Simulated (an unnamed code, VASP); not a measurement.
# Ca in VASP and in the unnamed code

```xyz
1
Lattice="-2.1127 2.1127 2.1037 2.1127 -2.1127 2.1037 2.1127 2.1127 -2.1037" Properties=species:S:1:pos:R:3 pbc="T T T"
Ca    0.0000    0.0000    2.1037
```

Alike in both runs: task single point; functional LDA; k mesh 12 × 12 × 12; occupations fermi-dirac, width 0.05 eV; no spin polarisation.

|  | VASP | unnamed code |
| --- | --- | --- |
| version | VASP 6.6.1 | unnamed code |
| potentials or method | VASP PAW LDA potentials, release 64 (Ca_sv), cutoff 520 eV | all-electron LAPW, scalar-relativistic |

|  | VASP | unnamed code | unnamed code less VASP |
| --- | --- | --- | --- |
| pressure (GPa) | 0.0 | 0.0 | -0.01 |

LDA's correlation is that of Perdew and Zunger in VASP and of Perdew and Wang (1992) in the unnamed code. The unnamed code ran all-electron here, and VASP with PAW potentials. The unnamed code's warnings: optics on partly filled bands.

Time and hardware:

- unnamed code: 46 s of wall time on 1 thread of an Intel Xeon Platinum 8375C (Ice Lake), started by `dft run input.yaml --threads 1 --pin off --max-ram 3072MiB --backend cpu --events-out ev --progress --plain --runs-dir out`.

Each run was timed once on a host shared with other jobs, which can slow it. A run may also have computed things that aren't shown. The unnamed code was a development build. These times show the scale of the cost.
